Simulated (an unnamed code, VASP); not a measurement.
# Cd in VASP and in the unnamed code

```
Cd
1.0
     2.72722    0.00000    0.00000
    -1.36361    2.36184    0.00000
     0.00000    0.00000    4.41357
Cd
2
Direct
  0.33333 0.66667 0.25000
  0.66667 0.33333 0.75000
```

Alike in both runs: task relaxation of cell and atoms; functional PBE; k mesh 12 × 12 × 4; occupations gaussian, width 0.1 eV; no spin polarisation.

|  | VASP | unnamed code |
| --- | --- | --- |
| version | VASP 6.6.1 | unnamed code |
| potentials or method | VASP PAW PBE potentials, release 64 (Cd_sv_GW), cutoff 630 eV | scalar-relativistic, plane waves, PAW |
| valence electrons in the cell | 40 | 40 |

|  | VASP | unnamed code | unnamed code less VASP |
| --- | --- | --- | --- |
| gap on the k mesh at the Fermi level, each at its own relaxed structure (eV) | none | none | - |
| relaxed volume (Å³/atom) | 21.26 | 22.83 | +1.575 |
| relaxed length of the cell vector where the two differ most in proportion (Å) | 5.334 | 5.772 | +0.4376 |

A gap of «none» marks a metal or a gap that the smearing closes. One of these differences is far larger than is usual between the two programs; its cause wasn't traced.

Noted on VASP's run: the volume moved by over 15 %.

Time and hardware:

|  | VASP | unnamed code |
| --- | --- | --- |
| wall time | not given | 44 s |
| run on | 1 core | 1 thread |
| processor | Intel Xeon 6975P-C (Granite Rapids) | Intel Xeon at 2.7 GHz |
| launch command | `mpirun -np 1 vasp_std > vasp.out` | `dft run input.yaml --threads 1 --pin off --max-ram 2560MiB --backend cpu --events-out ev --progress --plain --runs-dir out` |

Each time is that of a single run on a host shared with other jobs, which can slow it. The unnamed code's time covers its whole relaxation, of 17 steps. The unnamed code was a development build.
